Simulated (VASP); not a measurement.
# PC2 (Fd-3m) in VASP: relaxation of cell and atoms with PBE

Aim: the relaxation of cell and atoms of PC2 with PBE.

All numbers are computed with VASP 6.6.1; they aren't measurements. Logs are shortened: lines on timing, memory, paths and dates and some standing lists are left out, and cuts for length are marked.

## (1) The cell of the first run

The structure is cubic, space group Fd-3m (No. 227). The conventional cell has a = 7.042 Å, b = 7.042 Å, c = 7.042 Å, α = 90.00°, β = 90.00°, γ = 90.00°. Within 3.8 Å of P (site symmetry -43m) lie 12 C at 2.92 Å and 4 P at 3.05 Å. Within 3.3 Å of C (site symmetry -3m) lie 6 C at 2.49 Å and 6 P at 2.92 Å.

The cell was generated, and may not be a known phase.

## (2) Relaxation of cell and atoms, PBE

INCAR reads:

```
SYSTEM = PC2
PREC     = Accurate       ! precision mode
ENCUT    = 600            ! plane-wave cutoff, eV
EDIFF    = 1E-7           ! SCF threshold, eV
ISMEAR   = 0              ! smearing method
SIGMA    = 0.2            ! smearing width, eV
LREAL    = .False.        ! projectors in reciprocal space
LASPH    = .True.         ! aspherical terms in the spheres
NELM     = 120            ! most SCF steps
ALGO     = Normal         ! electronic algorithm
ISIF     = 3              ! what is computed and relaxed
LWAVE    = .False.        ! write WAVECAR
LCHARG   = .False.        ! write CHGCAR
GGA      = PE             ! functional
IBRION   = 2              ! ionic algorithm
NSW      = 36             ! ionic steps
EDIFFG   = -0.08          ! ionic threshold
GGA_COMPAT= .False.      
NELMIN   = 4
```

KPOINTS reads:

```
regular mesh
0
Gamma
  4 4 4
  0 0 0
```

POSCAR reads:

```
PC2
1.0
    0.0000000000      3.5212271000      3.5212271000
    3.5212271000      0.0000000000      3.5212271000
    3.5212271000      3.5212271000      0.0000000000
P C
2 4
Direct
    0.2500000000      0.2500000000      0.2500000000
    0.0000000000      0.0000000000      0.0000000000
    0.1250000000      0.6250000000      0.6250000000
    0.6250000000      0.6250000000      0.1250000000
    0.6250000000      0.6250000000      0.6250000000
    0.6250000000      0.1250000000      0.6250000000
```

Potentials or basis: VASP PAW PBE potentials, release 64 (P, C).

Command:

```bash
cat potpaw_PBE.64/P/POTCAR potpaw_PBE.64/C/POTCAR > POTCAR
mpirun -np 1 vasp_std > vasp.out
```

OUTCAR:

```text
SYSTEM = PC2
   PREC = Accurate
   ENCUT = 600
   EDIFF = 1E-7
   ISMEAR = 0
   LREAL = .False.
   LASPH = .True.
   NELM = 120
   ISIF = 3
   GGA = PE
   IBRION = 2
   NSW = 36
   EDIFFG = -0.08
   NELMIN = 4

 ion  position               nearest neighbor table
   1  0.250  0.250  0.250-
   2  0.000  0.000  0.000-
   3  0.125  0.625  0.625-
   4  0.625  0.625  0.125-
   5  0.625  0.625  0.625-
   6  0.625  0.125  0.625-

  LATTYP: Found a face centered cubic cell.
 ALAT       =     7.0424542000

  Lattice vectors:

 A1 = (   0.0000000000,   3.5212271000,   3.5212271000)
 A2 = (   3.5212271000,   0.0000000000,   3.5212271000)
 A3 = (   3.5212271000,   3.5212271000,   0.0000000000)

Analysis of symmetry for initial positions (statically):
=====================================================================
 Subroutine PRICEL returns:
 Original cell was already a primitive cell.

 Routine SETGRP: Setting up the symmetry group for a
 face centered cubic supercell.

 Subroutine GETGRP returns: Found 48 space group operations
 (whereof 24 operations were pure point group operations)
 out of a pool of 48 trial point group operations.

The static configuration has the point symmetry T_d .
 The point group associated with its full space group is O_h .

Analysis of symmetry for dynamics (positions and initial velocities):
=====================================================================
 Subroutine PRICEL returns:
 Original cell was already a primitive cell.

 Routine SETGRP: Setting up the symmetry group for a
 face centered cubic supercell.

 Subroutine GETGRP returns: Found 48 space group operations
 (whereof 24 operations were pure point group operations)
 out of a pool of 48 trial point group operations.

The dynamic configuration has the point symmetry T_d .
 The point group associated with its full space group is O_h .

 Subroutine INISYM returns: Found 48 space group operations
 (whereof 24 operations are pure point group operations),
 and found     1 'primitive' translations

----------------------------------------------------------------------------------------

                                     Primitive cell

  volume of cell :      87.3197

  direct lattice vectors                    reciprocal lattice vectors
     0.000000000  3.521227100  3.521227100    -0.141995954  0.141995954  0.141995954
     3.521227100  0.000000000  3.521227100     0.141995954 -0.141995954  0.141995954
     3.521227100  3.521227100  0.000000000     0.141995954  0.141995954 -0.141995954

  length of vectors
     4.979767121  4.979767121  4.979767121     0.245944206  0.245944206  0.245944206

  position of ions in fractional coordinates (direct lattice)
     0.250000000  0.250000000  0.250000000
     0.000000000  0.000000000  0.000000000
     0.125000000  0.625000000  0.625000000
     0.625000000  0.625000000  0.125000000
     0.625000000  0.625000000  0.625000000
     0.625000000  0.125000000  0.625000000

  ion indices of the primitive-cell ions
   primitive index   ion index
                 1           1
                 2           2
                 3           3
                 4           4
                 5           5
                 6           6

----------------------------------------------------------------------------------------

 KPOINTS: regular mesh

Automatic generation of k-mesh.
 Grid dimensions read from file:
 generate k-points for:    4    4    4

 Generating k-lattice:

  Cartesian coordinates                     Fractional coordinates (reciprocal lattice)
    -0.035498988  0.035498988  0.035498988     0.250000000  0.000000000  0.000000000
     0.035498988 -0.035498988  0.035498988     0.000000000  0.250000000  0.000000000
     0.035498988  0.035498988 -0.035498988     0.000000000  0.000000000  0.250000000

  Length of vectors
     0.061486052  0.061486052  0.061486052

  Shift w.r.t. Gamma in fractional coordinates (k-lattice)
     0.000000000  0.000000000  0.000000000

 Subroutine IBZKPT returns following result:
 ===========================================

 Found      8 irreducible k-points:

 Following reciprocal coordinates:
            Coordinates               Weight
  0.000000  0.000000  0.000000      1.000000
  0.250000  0.000000  0.000000      8.000000
  0.500000  0.000000  0.000000      4.000000
  0.250000  0.250000  0.000000      6.000000
  0.500000  0.250000  0.000000     24.000000
 -0.250000  0.250000  0.000000     12.000000
  0.500000  0.500000  0.000000      3.000000
 -0.250000  0.500000  0.250000      6.000000
   k-points           NKPTS =      8   k-points in BZ     NKDIM =      8   number of bands    NBANDS=     17
   number of dos      NEDOS =    301   number of ions     NIONS =      6
   total plane-waves  NPLWV =  64000
   dimension x,y,z NGX =    40 NGY =   40 NGZ =   40
   dimension x,y,z NGXF=    80 NGYF=   80 NGZF=   80
   ions per type =               2   4
   NGX,Y,Z   is equivalent  to a cutoff of  13.35, 13.35, 13.35 a.u.
   NGXF,Y,Z  is equivalent  to a cutoff of  26.71, 26.71, 26.71 a.u.
 SYSTEM =  PC2
   PREC   = accura    normal or accurate (medium, high low for compatibility)
   ISTART =      0    job   : 0-new  1-cont  2-samecut
   ICHARG =      2    charge: 1-file 2-atom 10-const
   ISPIN  =      1    spin polarized calculation?
   LNONCOLLINEAR =      F non collinear calculations
   LSORBIT =      F    spin-orbit coupling
   LASPH  =      T    aspherical Exc in radial PAW
   ENCUT  =  600.0 eV  44.10 Ry    6.64 a.u.   9.95  9.95  9.95*2*pi/ulx,y,z
   NELM   =    120;   NELMIN=  4; NELMDL= -5     # of ELM steps
   EDIFF  = 0.1E-06   stopping-criterion for ELM
   LREAL  =      F    real-space projection
   EDIFFG = -.8E-01   stopping-criterion for IOM
   NSW    =     36    number of steps for IOM
   IBRION =      2    ionic relax: 0-MD 1-quasi-New 2-CG
   NFREE  =      1    steps in history (QN), initial steepest desc. (CG)
   ISIF   =      3    stress and relaxation
   ISYM   =      2    0-nonsym 1-usesym 2-fastsym
   POTIM  = 0.5000    time-step for ionic-motion
   TEBEG  =    0.0;   TEEND  =   0.0 temperature during run
   PSTRESS=    0.0 pullay stress
   NELECT =      26.0000    total number of electrons
   NUPDOWN=      -1.0000    fix difference up-down
   EMIN   =  10.00;   EMAX   =-10.00  energy-range for DOS
   EFERMI =   0.00;   METHOD = LEGACY
   ISMEAR =     0;   SIGMA  =   0.20  broadening in eV -4-tet -1-fermi 0-gaus
   EFERMI_NEDOS =   21; number of points for ismear=-14 and -15
   IALGO  =     38    algorithm
   IMIX   =      4    mixing-type and parameters
     AMIX     =   0.40;   BMIX     =  1.00
     AMIX_MAG =   1.60;   BMIX_MAG =  1.00
  volume/ion in A,a.u.               =      14.55        98.21
  Fermi-wavevector in a.u.,A,eV,Ry     =   1.093189  2.065828 16.259808  1.195062
  Thomas-Fermi vector in A             =   2.229469
   LORBIT       =      0    0 simple, 1 ext, 2 COOP (PROOUT), +10 PAW based schemes
   GGA     = PE    functional components
   LHFCALC =     F    Hartree Fock is set to
   AEXX    =    0.0000 exact exchange contribution
   IVDW    =     0    specifies the selected vdW correction
   LEPSILON=     F    determine dielectric tensor
   LRPA    =     F    only Hartree local field effects (RPA)
 conjugate gradient relaxation of ions
 non-spin polarized calculation
 Gauss-broadening in eV      SIGMA  =   0.20
  energy-cutoff  :      600.00
  volume of cell :       87.32
 maximum number of plane-waves:      2936
   NGX = 19   NGY = 19   NGZ = 19

--------------------------------------- Ionic step        1  -------------------------------------------

 number of electron      26.0000003 magnetization

 Free energy of the ion-electron system (eV)
  ---------------------------------------------------
  ext. energy  EPLUGINS =         0.00000000
  ---------------------------------------------------
  free energy    TOTEN  =       -24.53802428 eV

  energy without entropy =      -24.46790450  energy(sigma->0) =      -24.50296439

 E-fermi :   3.7583     XC(G=0): -10.3106

 val. band max:        3.6814039060   @ k =   0.2500   0.0000   0.0000
 cond. band min:       4.0257802576   @ k =   0.5000   0.5000   0.0000
 fundamental gap:      0.3443763516
 Fermi energy:         3.7583149850

 k-point     1 :       0.0000    0.0000    0.0000
  band No.  band energies     occupation
      1      -9.6308      2.00000
      2      -4.6049      2.00000
      3      -3.9055      2.00000
      4      -3.4907      2.00000
      5      -3.4907      2.00000
      6      -3.4907      2.00000
[... 9 lines left out ...]
     16       6.6618      0.00000
     17       6.6649      0.00000
[... 200 lines left out ...]
 POSITION                                       TOTAL-FORCE (eV/Angst)
 -----------------------------------------------------------------------------------
      1.57859      1.57859      1.57859        -0.000000     -0.000000      0.000000
      6.31438      6.31438      6.31438         0.000000     -0.000000     -0.000000
      3.94649      2.36789      2.36789         0.000000      0.000000      0.000000
      2.36789      2.36789      3.94649         0.000000      0.000000      0.000000
      3.94649      3.94649      3.94649         0.000000      0.000000      0.000000
      2.36789      3.94649      2.36789         0.000000      0.000000      0.000000
 -----------------------------------------------------------------------------------
    total drift:                                0.000000      0.000000      0.000000

  FREE ENERGIE OF THE ION-ELECTRON SYSTEM (eV)
  ---------------------------------------------------
  free  energy   TOTEN  =       -27.5241350801 eV

  energy  without entropy=      -27.4025812375  energy(sigma->0) =      -27.46335816

--------------------------------------- Ionic step        3  -------------------------------------------

 number of electron      26.0000000 magnetization

 Free energy of the ion-electron system (eV)
  ---------------------------------------------------
  ext. energy  EPLUGINS =         0.00000000
  ---------------------------------------------------
  free energy    TOTEN  =       -27.92663216 eV

  energy without entropy =      -27.85981404  energy(sigma->0) =      -27.89322310

 E-fermi :   9.3164     XC(G=0): -12.4230

 val. band max:        9.2313824357   @ k =  -0.2500   0.5000   0.2500
 cond. band min:       9.4188681170   @ k =   0.2500   0.0000   0.0000
 fundamental gap:      0.1874856814
 Fermi energy:         9.3163773681

 k-point     1 :       0.0000    0.0000    0.0000
  band No.  band energies     occupation
      1      -8.7422      2.00000
      2       0.8503      2.00000
      3       0.8611      2.00000
      4       1.8256      2.00000
      5       1.8256      2.00000
      6       1.8256      2.00000
[... 9 lines left out ...]
     16      14.2218      0.00000
     17      14.2218      0.00000
[... 160 lines left out ...]
 POSITION                                       TOTAL-FORCE (eV/Angst)
 -----------------------------------------------------------------------------------
      1.50548      1.50548      1.50548        -0.000000     -0.000000     -0.000000
      0.00000      0.00000      0.00000         0.000000      0.000000      0.000000
      3.76371      2.25823      2.25823        -0.000000      0.000000     -0.000000
      2.25823      2.25823      3.76371        -0.000000      0.000000     -0.000000
      3.76371      3.76371      3.76371        -0.000000      0.000000     -0.000000
      2.25823      3.76371      2.25823        -0.000000      0.000000     -0.000000
 -----------------------------------------------------------------------------------
    total drift:                                0.000000      0.000000      0.000000

  FREE ENERGIE OF THE ION-ELECTRON SYSTEM (eV)
  ---------------------------------------------------
  free  energy   TOTEN  =       -27.9266321567 eV

  energy  without entropy=      -27.8598140365  energy(sigma->0) =      -27.89322310

 reached required accuracy - stopping structural energy minimisation
```

Run time: 1.7 min. Hardware: 1 thread of Intel Xeon 8481C, shared host; peak memory 0.24 GiB.

Results:

| Item | Value |
| --- | --- |
| Free energy | -27.9266 eV |
| Relaxed volume | 9.10 Å³/atom |
| Relaxed cell | a = 4.258 Å, b = 4.258 Å, c = 4.258 Å, α = 60.00°, β = 60.00°, γ = 60.00° |
| Space group after relaxing (to 0.1 Å) | Fd-3m (No. 227) |
| Energy gained by relaxing | 564.8 meV/atom |
| Ionic steps | 3 |
| Pressure after relaxing | -0.6 GPa |
| Band gap on the k mesh | zero (bands 13 and 14 overlap by 3.31 eV) |

Step by step:
```csv
step,energy change (eV),largest force (eV/Å),pressure (GPa),volume (Å³)
1,0.0000,0.0000,-23.59,87.32
2,-2.9861,0.0000,-13.15,62.94
3,-3.3886,0.0000,-0.57,54.59
```

Final structure:
```cif
data_structure
_symmetry_space_group_name_H-M 'P 1'
_symmetry_Int_Tables_number 1
_cell_length_a 4.2582
_cell_length_b 4.2582
_cell_length_c 4.2582
_cell_angle_alpha 60.000
_cell_angle_beta 60.000
_cell_angle_gamma 60.000
_cell_volume 54.59
loop_
_atom_site_label
_atom_site_type_symbol
_atom_site_fract_x
_atom_site_fract_y
_atom_site_fract_z
_atom_site_occupancy
P1 P 0.25000 0.25000 0.25000 1
P2 P 0.00000 0.00000 0.00000 1
C1 C 0.12500 0.62500 0.62500 1
C2 C 0.62500 0.62500 0.12500 1
C3 C 0.62500 0.62500 0.62500 1
C4 C 0.62500 0.12500 0.62500 1
```

Levels at points of the mesh, in eV from the Fermi level:
| k point | band 12 | band 13 | band 14 | band 15 | band 16 | band 17 |
| --- | --- | --- | --- | --- | --- | --- |
| (0.00, 0.00, 0.00) | -3.64 | -3.04 | -3.04 | -3.04 | 4.91 | 4.91 |
| (0.50, 0.00, 0.00) | -1.26 | -1.26 | -1.07 | 2.44 | 2.91 | 2.98 |
| (0.50, 0.50, 0.00) | -0.38 | -0.19 | -0.19 | 1.72 | 1.72 | 2.37 |

Caveat: the k points lie up to 0.45 Å⁻¹ apart in the final cell, too coarse for converged energies and pressures of a metal; the volume moved by over 15 % at a fixed basis, so the end points are rough.

The gap in the log of VASP goes by the Fermi energy; the results here count the filled bands.